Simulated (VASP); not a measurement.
# BPF2 in VASP: a series of runs

BPF2 is run at these levels: PBE+D3(BJ); tasks: single point.

All numbers are computed with VASP 6.6.1; they aren't measurements. Logs are shortened: lines on timing, memory, paths and dates and some standing lists are left out, and cuts for length are marked.

### 1 The cell of the first run

The cell holds a slab with vacuum, 4 atoms: a = 3.280 Å, b = 3.280 Å, c = 32.000 Å, α = 90.00°, β = 90.00°, γ = 120.00°.

### 2 Single point, PBE+D3(BJ)

INCAR reads:

```
ALGO = Normal ; DIPOL = 0.5 0.5 0.498
EDIFF = 1E-6 ; ENCUT = 1010
GGA = PE ; GGA_COMPAT = F
IDIPOL = 3 ; ISIF = 2
ISMEAR = 0 ; IVDW = 12
LASPH = T ; LCHARG = T
LDIPOL = T ; LELF = T
LREAL = F ; LVACPOTAV = T
LVHAR = T ; LWAVE = F
NBANDS = 19 ; NELM = 120
NELMDL = -8 ; PREC = Accurate
SIGMA = 0.02
```

KPOINTS reads:

```
k-points
0
Gamma
  9 9 1
```

POSCAR reads:

```
BPF2
1.0
    3.2795672640      0.0000000000      0.0000000000
   -1.6397836320      2.8401885641      0.0000000000
    0.0000000000      0.0000000000     32.0000000000
B P F
1 1 2
Direct
    0.3333333333      0.6666666667      0.5097201517
    0.6666666667      0.3333333333      0.4901146376
    0.3333333333      0.6666666667      0.5530264581
    0.6666666667      0.3333333333      0.4399512526
```

Potentials or basis: VASP PAW PBE potentials, release 64 (B_h, P, F_h).

The run is started by

```console
> cat potpaw_PBE.64/B_h/POTCAR potpaw_PBE.64/P/POTCAR potpaw_PBE.64/F_h/POTCAR > POTCAR
> mpirun -np 1 vasp_std > vasp.out
```

OUTCAR:

```text
EDIFF = 1E-6
   ENCUT = 1010
   GGA = PE
   ISIF = 2
   ISMEAR = 0
   IVDW = 12
   LASPH = T
   LREAL = F
   NELM = 120
   NELMDL = -8
   PREC = Accurate
 IVDW          = 12

 ion  position               nearest neighbor table
   1  0.333  0.667  0.510-   3 1.39   2 1.99   2 1.99   2 1.99
   2  0.667  0.333  0.490-   4 1.61   1 1.99   1 1.99   1 1.99
   3  0.333  0.667  0.553-   1 1.39
   4  0.667  0.333  0.440-   2 1.61

  LATTYP: Found a hexagonal cell.
 ALAT       =     3.2795672640
 C/A-ratio  =     9.7573848694

  Lattice vectors:

 A1 = (   3.2795672640,   0.0000000000,   0.0000000000)
 A2 = (  -1.6397836320,   2.8401885641,   0.0000000000)
 A3 = (   0.0000000000,   0.0000000000,  32.0000000000)

Analysis of symmetry for initial positions (statically):
=====================================================================
 Subroutine PRICEL returns:
 Original cell was already a primitive cell.

 Routine SETGRP: Setting up the symmetry group for a
 hexagonal supercell.

 Subroutine GETGRP returns: Found  6 space group operations
 (whereof  6 operations were pure point group operations)
 out of a pool of 24 trial point group operations.

The static configuration has the point symmetry C_3v.

Analysis of symmetry for dynamics (positions and initial velocities):
=====================================================================
 Subroutine PRICEL returns:
 Original cell was already a primitive cell.

 Routine SETGRP: Setting up the symmetry group for a
 hexagonal supercell.

 Subroutine GETGRP returns: Found  6 space group operations
 (whereof  6 operations were pure point group operations)
 out of a pool of 24 trial point group operations.

The dynamic configuration has the point symmetry C_3v.

 Subroutine INISYM returns: Found  6 space group operations
 (whereof  6 operations are pure point group operations),
 and found     1 'primitive' translations

----------------------------------------------------------------------------------------

                                     Primitive cell

  volume of cell :     298.0669

  direct lattice vectors                    reciprocal lattice vectors
     3.279567264  0.000000000  0.000000000     0.304918277  0.176044649  0.000000000
    -1.639783632  2.840188564  0.000000000     0.000000000  0.352089299  0.000000000
[... 80 lines left out ...]
   IBRION =     -1    ionic relax: 0-MD 1-quasi-New 2-CG
   NFREE  =      0    steps in history (QN), initial steepest desc. (CG)
   ISIF   =      2    stress and relaxation
   ISYM   =      2    0-nonsym 1-usesym 2-fastsym
   POTIM  = 0.5000    time-step for ionic-motion
   TEBEG  =    0.0;   TEEND  =   0.0 temperature during run
   PSTRESS=    0.0 pullay stress
   NELECT =      22.0000    total number of electrons
   NUPDOWN=      -1.0000    fix difference up-down
   EMIN   =  10.00;   EMAX   =-10.00  energy-range for DOS
   EFERMI =   0.00;   METHOD = LEGACY
   ISMEAR =     0;   SIGMA  =   0.02  broadening in eV -4-tet -1-fermi 0-gaus
   EFERMI_NEDOS =   21; number of points for ismear=-14 and -15
   IALGO  =     38    algorithm
   IMIX   =      4    mixing-type and parameters
     AMIX     =   0.40;   BMIX     =  1.00
     AMIX_MAG =   1.60;   BMIX_MAG =  1.00
  volume/ion in A,a.u.               =      74.52       502.86
  Fermi-wavevector in a.u.,A,eV,Ry     =   0.686717  1.297707  6.416239  0.471580
  Thomas-Fermi vector in A             =   1.767025
   LORBIT       =      0    0 simple, 1 ext, 2 COOP (PROOUT), +10 PAW based schemes
   GGA     = PE    functional components
   LHFCALC =     F    Hartree Fock is set to
   AEXX    =    0.0000 exact exchange contribution
   IVDW    =    12    specifies the selected vdW correction
   LEPSILON=     F    determine dielectric tensor
   LRPA    =     F    only Hartree local field effects (RPA)
 non-spin polarized calculation
 Gauss-broadening in eV      SIGMA  =   0.02
  energy-cutoff  :     1010.00
  volume of cell :      298.07
 maximum number of plane-waves:     21843
 NGX is ok and might be reduce to    36
   NGX = 17   NGY = 17   NGZ =165

 dipolmoment           0.000000      0.000000     -0.000008 electrons x Angstroem

 number of electron      22.0000005 magnetization

 dipolmoment           0.000000      0.000000      0.057911 electrons x Angstroem

 Free energy of the ion-electron system (eV)
  ---------------------------------------------------
  ext. energy  EPLUGINS =         0.00000000
  ---------------------------------------------------
  free energy    TOTEN  =       -22.23562717 eV

  energy without entropy =      -22.23562717  energy(sigma->0) =      -22.23562717

 E-fermi :  -4.9183     XC(G=0):  -1.8918

 val. band max:       -5.0632967921   @ k =   0.0000   0.0000   0.0000
 cond. band min:      -4.1420359732   @ k =   0.0000   0.0000   0.0000
 fundamental gap:      0.9212608189
 Fermi energy:        -4.9182713690

 k-point     1 :       0.0000    0.0000    0.0000
  band No.  band energies     occupation
      1     -30.6392      2.00000
      2     -29.3099      2.00000
      3     -18.0988      2.00000
      4     -13.1952      2.00000
      5     -11.2337      2.00000
      6     -10.6584      2.00000
[... 241 lines left out ...]
      6     -12.2100      2.00000
[... 11 lines left out ...]
     18       6.3137      0.00000
     19       6.3560      0.00000

------------------------ aborting loop because EDIFF is reached ----------------------------------------

 Edisp (eV)   -0.39445

 E8    (eV) :    -0.1408

  FORCE on cell =-STRESS in cart. coord.  units (eV):
  Direction    XX          YY          ZZ          XY          YZ          ZX
  --------------------------------------------------------------------------------------
  -------------------------------------------------------------------------------------
  Total      -0.04737    -0.04737    -0.15437     0.00000     0.00000    -0.00000
  in kB      -0.25460    -0.25460    -0.82978     0.00000     0.00000    -0.00000
  external pressure =       -0.45 kB  Pullay stress =        0.00 kB

 VOLUME and BASIS-vectors are now :
 -----------------------------------------------------------------------------
  energy-cutoff  :     1010.00
  volume of cell :      298.07
      direct lattice vectors                 reciprocal lattice vectors
     3.279567264  0.000000000  0.000000000     0.304918277  0.176044649  0.000000000
    -1.639783632  2.840188564  0.000000000     0.000000000  0.352089299  0.000000000
     0.000000000  0.000000000 32.000000000     0.000000000  0.000000000  0.031250000

 POSITION                                       TOTAL-FORCE (eV/Angst)
 -----------------------------------------------------------------------------------
     -0.00000      1.89346     16.31104         0.000000      0.000000      0.000079
      1.63978      0.94673     15.68367         0.000000      0.000000     -0.092435
     -0.00000      1.89346     17.69685        -0.000000      0.000000      0.006251
      1.63978      0.94673     14.07844         0.000000      0.000000      0.086105
 -----------------------------------------------------------------------------------
    total drift:                               -0.000000     -0.000000     -0.000027

  FREE ENERGIE OF THE ION-ELECTRON SYSTEM (eV)
  ---------------------------------------------------
  free  energy   TOTEN  =       -22.6300798149 eV

  energy  without entropy=      -22.6300798149  energy(sigma->0) =      -22.63007981

 vacuum level on the upper side and lower side of the slab         2.256         1.132
```

OSZICAR:

```text
N       E                     dE             d eps       ncg     rms          rms(c)
DAV:   1     0.292027719124E+03    0.29203E+03   -0.10236E+04   464   0.138E+03
DAV:   2     0.621864617286E+02   -0.22984E+03   -0.21157E+03   787   0.207E+02
DAV:   3    -0.188901511251E+02   -0.81077E+02   -0.79549E+02   606   0.146E+02
[... 17 lines left out ...]
DAV:  21    -0.222356200978E+02   -0.12584E-04   -0.52917E-07   476   0.476E-03    0.949E-04
DAV:  22    -0.222356239024E+02   -0.38046E-05   -0.12973E-07   489   0.284E-03    0.411E-04
DAV:  23    -0.222356253721E+02   -0.14698E-05   -0.35806E-08   452   0.149E-03    0.182E-04
DAV:  24    -0.222356268664E+02   -0.14943E-05   -0.25513E-08   453   0.110E-03    0.113E-04
DAV:  25    -0.222356271719E+02   -0.30552E-06    0.50092E-09   452   0.593E-04
   1 F= -.22630080E+02 E0= -.22630080E+02  d E =-.406773E-26
```

It took 4.8 min on 1 thread of Intel Xeon Platinum 8488C (Sapphire Rapids), shared host; peak memory 0.89 GiB.

Results:

| Item | Value |
| --- | --- |
| Free energy | -22.6301 eV |
| Largest force | 0.092 eV/Å |
| Band gap on the k mesh | 0.92 eV |
| Dispersion energy per atom | -0.099 eV |

Forces in eV/Å, atoms in the order of the input:
```
B    0.000  0.000  0.000
P    0.000  0.000 -0.092
F    0.000  0.000  0.006
F    0.000  0.000  0.086
```

### 3 Single point, PBE+D3(BJ) (strain along x +0.050, then relaxed in part)

INCAR reads:

```
SYSTEM = BPF2
PREC = Accurate ; ENCUT = 1010
EDIFF = 1E-6 ; ISMEAR = 0
SIGMA = 0.02 ; LREAL = .FALSE.
LASPH = .TRUE. ; NELM = 120
ALGO = Normal ; ISIF = 2
LWAVE = .FALSE. ; LCHARG = .FALSE.
LDIPOL = .TRUE. ; IDIPOL = 3
DIPOL = 0.5 0.5 0.498 ; GGA = PE
IVDW = 12 ; NBANDS = 19
GGA_COMPAT = .FALSE. ; NELMDL = -8
```

KPOINTS reads:

```
regular mesh
0
G
  9 9 1
  0 0 0
```

POSCAR reads:

```
BPF2
1.0
    3.4435456308      0.0000000000      0.0000000000
   -1.7217728154      2.8401885670      0.0000000000
    0.0000000000      0.0000000000     32.0000000000
B P F
1 1 2
Direct
    0.3340571528      0.6681143056      0.5096068944
    0.6699963858      0.3399927717      0.4903090653
    0.3291889000      0.6583778000      0.5527864174
    0.6667575613      0.3335151226      0.4401101228
```

Potentials or basis: VASP PAW PBE potentials, release 64 (B_h, P, F_h).

The run is started by

```console
> cat potpaw_PBE.64/B_h/POTCAR potpaw_PBE.64/P/POTCAR potpaw_PBE.64/F_h/POTCAR > POTCAR
> mpirun -np 1 vasp_std > vasp.out
```

Run time: 7.2 min. Hardware: 1 thread of Intel Xeon 6975P-C (Granite Rapids), shared host; peak memory 1.1 GiB.

The run converged. Its results:

```yaml
Free_energy: -22.5699 eV
Largest_force: 0.093 eV/Å
Band_gap_on_the_k_mesh: 0.91 eV
Dispersion_energy_per_atom: -0.094 eV
```

Forces on the atoms (eV/Å):
```
B    0.000  0.004  0.006
P    0.000 -0.003 -0.093
F    0.000 -0.001  0.003
F    0.000  0.000  0.084
```

Levels at points of the mesh, in eV from the valence-band top:
```
           k point  band 9  band 10  band 11  band 12  band 13  band 14
(0.00, 0.00, 0.00)   -4.65    -0.22     0.00     0.91     4.41     4.67
```

Caveat: the cell differs from its parent crystal (strain along x +0.050, then relaxed in part).
